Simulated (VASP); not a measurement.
Here is a VASP 6.6.1 calculation.

INCAR

```
SYSTEM = TlPdN
PREC = Accurate
ENCUT = 600
EDIFF = 1E-6
ISMEAR = 0
SIGMA = 0.15
LREAL = .False.
LASPH = .True.
NELM = 120
ALGO = Normal
ISIF = 2
LWAVE = .False.
LCHARG = .True.
GGA = PE
LELF = .True.
LVHAR = .True.
NBANDS = 37
GGA_COMPAT = .False.
```

KPOINTS

```
regular mesh
0
Gamma
  3 3 2
  0 0 0
```

Contents of POSCAR:

```
TlPdN
1.0
    5.0062729371      0.0000000030      0.0000000000
   -2.5031364712      4.3355595403      0.0000000000
    0.0000000000      0.0000000000      4.8642143591
Tl Pd N
2 2 2
Direct
    0.3333333333      0.6666666667      0.5000000000
    0.6666666667      0.3333333333      0.5000000000
    0.0000000000      0.0000000000      0.7546702311
    0.0000000000      0.0000000000      0.2453297689
    0.3333333333      0.6666666667      0.0000000000
    0.6666666667      0.3333333333      0.0000000000
```

Potentials or basis: VASP PAW PBE potentials, release 64 (Tl_d, Pd, N).

The run is started by

```bash
$ cat potpaw_PBE.64/Tl_d/POTCAR potpaw_PBE.64/Pd/POTCAR potpaw_PBE.64/N/POTCAR > POTCAR
$ mpirun -np 1 vasp_std > vasp.out
```

Task: Estimate the largest force.

Result: 0.024 eV/Å.

Task: Predict the band gap on the k mesh.

Result: Zero (bands 28 and 29 overlap by 0.45 eV).

Task: What does it give for the pressure?

Result: -0.1 GPa.

Forces on the atoms (eV/Å):
```
Tl   0.000  0.000  0.000
Tl   0.000  0.000  0.000
Pd   0.000  0.000  0.024
Pd   0.000  0.000 -0.024
N    0.000  0.000  0.000
N    0.000  0.000  0.000
```

Caveat: the k points lie up to 0.65 Å⁻¹ apart; spin-orbit coupling is left out, which moves the levels of the heavy elements.

Run time: the PBE single point behind this (6 atoms in its input) took 86 s on one MPI rank of Intel Xeon 8481C. The host was shared with other jobs.
